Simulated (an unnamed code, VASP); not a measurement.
**One calculation of CoSi, two programs**

```xyz
8
Lattice="4.4308 0.0000 0.0000 0.0000 4.4308 0.0000 0.0000 0.0000 4.4308" Properties=species:S:1:pos:R:3 pbc="T T T"
Co    0.6426    0.6426    0.6426
Co    1.5728    3.7882    2.8580
Co    2.8580    1.5728    3.7882
Co    3.7882    2.8580    1.5728
Si    3.7359    3.7359    3.7359
Si    2.9103    0.6949    1.5205
Si    1.5205    2.9103    0.6949
Si    0.6949    1.5205    2.9103
```

Alike in both runs: task single point; functional PBE; k mesh 8 × 8 × 8; occupations gaussian, width 0.05 eV; no spin polarisation.

|  | VASP | unnamed code |
| --- | --- | --- |
| version | VASP 6.6.1 | unnamed code |
| potentials or method | VASP PAW PBE potentials, release 64 (Co, Si) | scalar-relativistic, plane waves, PAW |
| plane-wave cutoff (eV) | 520 | 420 |
| valence electrons in the cell | 52 | 84 |

```tsv
	VASP	unnamed code	unnamed code less VASP
gap on the k mesh at the Fermi level (eV)	none	none	-
pressure (GPa)	-0.1	0.0	+0.08
```

A gap of «none» marks a metal or a gap that the smearing closes. With one functional, cell and mesh, what is left measures potentials, basis and numerics. VASP's potentials hold 52 valence electrons a cell and the unnamed code's 84, so a difference there can come from the potentials and not from the codes.

Run times:

- unnamed code: 5.3 s of wall time on 2 threads of an Intel Xeon Platinum 8488C (Sapphire Rapids), started by `dft run input.yaml --threads 2 --pin off --max-ram 5120MiB --backend cpu --events-out ev --progress --plain --runs-dir out`.

Each run was timed once on a host shared with other jobs, which can slow it. A run may also have computed things that aren't shown. The unnamed code was a development build. These times show the scale of the cost.
